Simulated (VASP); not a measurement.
# Cd (I4_1/amd) in VASP: relaxation of cell and atoms with LDA

Aim: the relaxation of cell and atoms of Cd with LDA.

Program: VASP 6.6.1. These are calculated values, not measurements. Logs are shortened: lines on timing, memory, paths and dates and some standing lists are left out, and cuts for length are marked.

## Step 1: The cell of the first run

The structure is tetragonal, space group I4_1/amd (No. 141). The conventional cell has a = 4.861 Å, b = 4.861 Å, c = 2.674 Å, α = 90.00°, β = 90.00°, γ = 90.00°. Within 3.3 Å of Cd (site symmetry -4m2) lie 10 Cd at 2.52 to 3.15 Å.

## Step 2: Relaxation of cell and atoms, LDA, target pressure 35 GPa, at which the enthalpy is minimised

Contents of INCAR:

```
  PREC = Accurate
  ENCUT = 600
  EDIFF = 1E-7
  ISMEAR = -1
  SIGMA = 0.08
  LREAL = F
  LASPH = T
  NELM = 80
  ALGO = Normal
  ISIF = 3
  LWAVE = F
  LCHARG = F
  IBRION = 2
  NSW = 60
  EDIFFG = -0.005
  PSTRESS = 350.0
```

Contents of KPOINTS:

```
regular mesh
0
Gamma
  16 16 16
```

Contents of POSCAR:

```
Cd
1.0
   -2.4304620954      2.4304620954      1.3367541525
    2.4304620954     -2.4304620954      1.3367541525
    2.4304620954      2.4304620954     -1.3367541525
Cd
2
Direct
   -0.3750000000     -0.1250000000     -0.2500000000
    0.3750000000      0.1250000000      0.2500000000
```

Potentials or basis: VASP PAW LDA potentials, release 64 (Cd).

Started as:

```
$ cat potpaw_LDA.64/Cd/POTCAR > POTCAR
$ mpirun -np 1 vasp_std > vasp.out
```

OUTCAR:

```text
PREC = Accurate
   ENCUT = 600
   EDIFF = 1E-7
   ISMEAR = -1
   LREAL = F
   LASPH = T
   NELM = 80
   ISIF = 3
   IBRION = 2
   NSW = 60
   EDIFFG = -0.005
   PSTRESS = 350.0

 ion  position               nearest neighbor table
   1  0.625  0.875  0.750-   2 2.52   2 2.52   2 2.52   2 2.52   2 3.15   2 3.15   2 3.15   2 3.15

   2  0.375  0.125  0.250-   1 2.52   1 2.52   1 2.52   1 2.52   1 3.15   1 3.15   1 3.15   1 3.15

  LATTYP: Found a body centered tetragonal cell.
 ALAT       =     4.8609241908
 C/A-ratio  =     0.5500000000

  Lattice vectors:

 A1 = (  -2.4304620954,   2.4304620954,   1.3367541525)
 A2 = (   2.4304620954,  -2.4304620954,   1.3367541525)
 A3 = (   2.4304620954,   2.4304620954,  -1.3367541525)

Analysis of symmetry for initial positions (statically):
=====================================================================
 Subroutine PRICEL returns:
 Original cell was already a primitive cell.

 Routine SETGRP: Setting up the symmetry group for a
 body centered tetragonal supercell.

 Subroutine GETGRP returns: Found 16 space group operations
 (whereof  4 operations were pure point group operations)
 out of a pool of 16 trial point group operations.

The static configuration has the point symmetry C_2h.
 The point group associated with its full space group is D_4h.

Analysis of symmetry for dynamics (positions and initial velocities):
=====================================================================
 Subroutine PRICEL returns:
 Original cell was already a primitive cell.

 Routine SETGRP: Setting up the symmetry group for a
 body centered tetragonal supercell.

 Subroutine GETGRP returns: Found 16 space group operations
 (whereof  4 operations were pure point group operations)
 out of a pool of 16 trial point group operations.

The dynamic configuration has the point symmetry C_2h.
 The point group associated with its full space group is D_4h.

 Subroutine INISYM returns: Found 16 space group operations
 (whereof  4 operations are pure point group operations),
 and found     1 'primitive' translations

----------------------------------------------------------------------------------------

                                     Primitive cell

  volume of cell :      31.5856

  direct lattice vectors                    reciprocal lattice vectors
    -2.430462095  2.430462095  1.336754152     0.000000000  0.205722196  0.374040357
     2.430462095 -2.430462095  1.336754152     0.205722196  0.000000000  0.374040357
     2.430462095  2.430462095 -1.336754152     0.205722196  0.205722196  0.000000000

  length of vectors
     3.687980973  3.687980973  3.687980973     0.426881495  0.426881495  0.290935120

  position of ions in fractional coordinates (direct lattice)
     0.625000000  0.875000000  0.750000000
     0.375000000  0.125000000  0.250000000

  ion indices of the primitive-cell ions
   primitive index   ion index
                 1           1
                 2           2

----------------------------------------------------------------------------------------

 KPOINTS: regular mesh

Automatic generation of k-mesh.
 Grid dimensions read from file:
 generate k-points for:   16   16   16

 Generating k-lattice:

  Cartesian coordinates                     Fractional coordinates (reciprocal lattice)
     0.000000000  0.012857637  0.023377522     0.062500000 -0.000000000  0.000000000
     0.012857637  0.000000000  0.023377522    -0.000000000  0.062500000  0.000000000
     0.012857637  0.012857637  0.000000000     0.000000000  0.000000000  0.062500000

  Length of vectors
     0.026680093  0.026680093  0.018183445

  Shift w.r.t. Gamma in fractional coordinates (k-lattice)
     0.000000000  0.000000000  0.000000000

 Subroutine IBZKPT returns following result:
 ===========================================

 Found    349 irreducible k-points:

 Following reciprocal coordinates:
            Coordinates               Weight
  0.000000  0.000000  0.000000      1.000000
  0.062500  0.000000  0.000000      8.000000
  0.125000  0.000000  0.000000      8.000000
  0.187500  0.000000  0.000000      8.000000
  0.250000  0.000000  0.000000      8.000000
  0.312500  0.000000 -0.000000      8.000000
[... 16 lines left out ...]
 -0.125000  0.062500  0.000000     16.000000
 -0.062500  0.062500  0.000000      4.000000
 [... further k-points ...]
   k-points           NKPTS =    349   k-points in BZ     NKDIM =    349   number of bands    NBANDS=     16
   number of dos      NEDOS =    301   number of ions     NIONS =      2
   total plane-waves  NPLWV =  27000
   dimension x,y,z NGX =    30 NGY =   30 NGZ =   30
   dimension x,y,z NGXF=    60 NGYF=   60 NGZF=   60
   ions per type =               2
   NGX,Y,Z   is equivalent  to a cutoff of  13.52, 13.52, 13.52 a.u.
   NGXF,Y,Z  is equivalent  to a cutoff of  27.05, 27.05, 27.05 a.u.
 SYSTEM =  unknown system
   PREC   = accura    normal or accurate (medium, high low for compatibility)
   ISTART =      0    job   : 0-new  1-cont  2-samecut
   ICHARG =      2    charge: 1-file 2-atom 10-const
   ISPIN  =      1    spin polarized calculation?
   LNONCOLLINEAR =      F non collinear calculations
   LSORBIT =      F    spin-orbit coupling
   LASPH  =      T    aspherical Exc in radial PAW
   ENCUT  =  600.0 eV  44.10 Ry    6.64 a.u.   7.37  7.37  7.37*2*pi/ulx,y,z
   NELM   =     80;   NELMIN=  2; NELMDL= -5     # of ELM steps
   EDIFF  = 0.1E-06   stopping-criterion for ELM
   LREAL  =      F    real-space projection
   EDIFFG = -.5E-02   stopping-criterion for IOM
   NSW    =     60    number of steps for IOM
   IBRION =      2    ionic relax: 0-MD 1-quasi-New 2-CG
   NFREE  =      1    steps in history (QN), initial steepest desc. (CG)
   ISIF   =      3    stress and relaxation
   ISYM   =      2    0-nonsym 1-usesym 2-fastsym
   POTIM  = 0.5000    time-step for ionic-motion
   TEBEG  =    0.0;   TEEND  =   0.0 temperature during run
   PSTRESS=  350.0 pullay stress
   NELECT =      24.0000    total number of electrons
   NUPDOWN=      -1.0000    fix difference up-down
   EMIN   =  10.00;   EMAX   =-10.00  energy-range for DOS
   EFERMI =   0.00;   METHOD = LEGACY
   ISMEAR =    -1;   SIGMA  =   0.08  broadening in eV -4-tet -1-fermi 0-gaus
   EFERMI_NEDOS =   21; number of points for ismear=-14 and -15
   IALGO  =     38    algorithm
   IMIX   =      4    mixing-type and parameters
     AMIX     =   0.40;   BMIX     =  1.00
     AMIX_MAG =   1.60;   BMIX_MAG =  1.00
  volume/ion in A,a.u.               =      15.79       106.58
  Fermi-wavevector in a.u.,A,eV,Ry     =   1.493879  2.823022 30.363785  2.231675
  Thomas-Fermi vector in A             =   2.606223
   LORBIT       =      0    0 simple, 1 ext, 2 COOP (PROOUT), +10 PAW based schemes
   GGA     = CA    functional components
   LHFCALC =     F    Hartree Fock is set to
   AEXX    =    0.0000 exact exchange contribution
   IVDW    =     0    specifies the selected vdW correction
   LEPSILON=     F    determine dielectric tensor
   LRPA    =     F    only Hartree local field effects (RPA)
 conjugate gradient relaxation of ions
 non-spin polarized calculation
  energy-cutoff  :      600.00
  volume of cell :       31.59
 maximum number of plane-waves:      1077
 NGX is ok and might be reduce to    30

--------------------------------------- Ionic step        1  -------------------------------------------

 number of electron      23.9999992 magnetization

 Free energy of the ion-electron system (eV)
  ---------------------------------------------------
  ext. energy  EPLUGINS =         0.00000000
  ---------------------------------------------------
  free energy    TOTEN  =        -1.15887247 eV

  energy without entropy =       -1.14686390  energy(sigma->0) =       -1.15286818

------------------------ aborting loop because EDIFF is reached ----------------------------------------

  FORCE on cell =-STRESS in cart. coord.  units (eV):
  Direction    XX          YY          ZZ          XY          YZ          ZX
  --------------------------------------------------------------------------------------
  -------------------------------------------------------------------------------------
  Total       11.4499514     11.4499514      8.2870409      0.0000000     -0.0000000      0.0000000
  in kB      580.7978336    580.7978336    420.3594604      0.0000000     -0.0000000      0.0000000
  external PRESSURE =     177.3183759 kB  Pullay stress =     350.0000000 kB
[... 289 lines left out ...]
  enthalpy is  TOTEN    =         5.5526198284 eV   P V=        7.4147742959

--------------------------------------- Ionic step        9  -------------------------------------------

 number of electron      23.9999994 magnetization

 Free energy of the ion-electron system (eV)
  ---------------------------------------------------
  ext. energy  EPLUGINS =         0.00000000
  ---------------------------------------------------
  free energy    TOTEN  =        -1.82674001 eV

  energy without entropy =       -1.81176054  energy(sigma->0) =       -1.81925027

 E-fermi :   4.9171     XC(G=0): -12.6838

 val. band max:        4.9106336116   @ k =  -0.1875   0.5000   0.1875
 cond. band min:       4.9175229735   @ k =   0.2500   0.2500   0.1875
 fundamental gap:      0.0068893619
 Fermi energy:         4.9170518322

 k-point     1 :       0.0000    0.0000    0.0000
  band No.  band energies     occupation
      1      -6.5461      2.00000
      2      -6.5037      2.00000
      3      -6.3770      2.00000
      4      -6.3624      2.00000
      5      -6.0652      2.00000
      6      -4.2552      2.00000
[... 8 lines left out ...]
     15      11.8694      0.00000
     16      17.5991      0.00000
[... 420 lines left out ...]
  band No.  band energies     occupation
      1      -6.5278      2.00000
      2      -6.4786      2.00000
      3      -6.3733      2.00000
      4      -6.3669      2.00000
      5      -6.0209      2.00000
      6      -4.2636      2.00000
[... 8 lines left out ...]
     15      12.0899      0.00000
     16      17.3073      0.00000

 [... further k-points ...]

------------------------ aborting loop because EDIFF is reached ----------------------------------------

  FORCE on cell =-STRESS in cart. coord.  units (eV):
  Direction    XX          YY          ZZ          XY          YZ          ZX
  --------------------------------------------------------------------------------------
  -------------------------------------------------------------------------------------
  Total        7.3769951      7.3769951      7.3850180      0.0000000      0.0000000      0.0000000
  in kB      349.9159217    349.9159217    350.2964740      0.0000000      0.0000000      0.0000000
  external PRESSURE =       0.0427725 kB  Pullay stress =     350.0000000 kB
[... 17 lines left out ...]
  FREE ENERGIE OF THE ION-ELECTRON SYSTEM (eV)
  ---------------------------------------------------
  free  energy   TOTEN  =        -1.8267400093 eV

  energy  without entropy=       -1.8117605400  energy(sigma->0) =       -1.81925027

  enthalpy is  TOTEN    =         5.5520276614 eV   P V=        7.3787676708

 reached required accuracy - stopping structural energy minimisation
```

It took 34 min on 1 thread of Intel Xeon 8259CL, shared host; peak memory 0.32 GiB.

Results:

```
Free energy                                                : -1.8267 eV
Relaxed volume                                             : 16.89 Å³/atom
Relaxed cell                                               : a = 3.832 Å, b = 3.832 Å, c = 3.832 Å, α = 96.60°, β = 96.60°, γ = 140.35°
Space group after relaxing (to 0.1 Å)                      : I4_1/amd (No. 141)
Energy change on relaxing (the run minimises the enthalpy) : -333.9 meV/atom
Ionic steps                                                : 9
Pressure after relaxing                                    : 35.0 GPa
Band gap on the k mesh                                     : zero (bands 12 and 13 overlap by 6.87 eV)
```

Step by step:
| step | energy change (eV) | largest force (eV/Å) | pressure (GPa) | volume (Å³) |
| --- | --- | --- | --- | --- |
| 1 | 0.0000 | 0.0000 | 52.73 | 31.59 |
| 2 | -1.4575 | 0.0000 | 8.60 | 40.20 |
| 3 | -0.7409 | 0.0000 | 32.13 | 34.28 |
| 4 | -0.7054 | 0.0000 | 33.15 | 34.12 |
| 5 | -0.6645 | 0.0000 | 35.04 | 33.77 |
| 6 | -0.6504 | 0.0000 | 35.51 | 33.70 |
| 7 | -0.6485 | 0.0000 | 35.59 | 33.69 |
| 8 | -0.7033 | 0.0000 | 33.98 | 33.94 |
| 9 | -0.6679 | 0.0000 | 35.00 | 33.78 |

Final structure:
```xyz
2
Lattice="-2.5491 2.5491 1.2996 2.5491 -2.5491 1.2996 2.5491 2.5491 -1.2996" Properties=species:S:1:pos:R:3 pbc="T T T"
Cd    2.5491    1.2745    0.9747
Cd    0.0000    1.2745    0.3249
```

Levels at points of the mesh, in eV from the Fermi level:
| k point | band 9 | band 10 | band 11 | band 12 | band 13 | band 14 | band 15 | band 16 |
| --- | --- | --- | --- | --- | --- | --- | --- | --- |
| (0.00, 0.00, 0.00) | -9.15 | -8.73 | -8.15 | 0.75 | 0.75 | 4.86 | 6.95 | 12.68 |
| (0.50, 0.00, 0.00) | -8.70 | -8.34 | -2.98 | -0.97 | 2.22 | 3.22 | 5.53 | 7.27 |
| (0.50, 0.50, 0.00) | -8.90 | -8.90 | -7.17 | -7.17 | 5.62 | 5.62 | 7.54 | 7.54 |
| (0.50, 0.50, 0.50) | -9.09 | -9.09 | -4.28 | -4.28 | -2.38 | -2.38 | 14.20 | 14.20 |

Caveat: the cell is relaxed towards a set pressure, so the run minimises the enthalpy, not the energy.
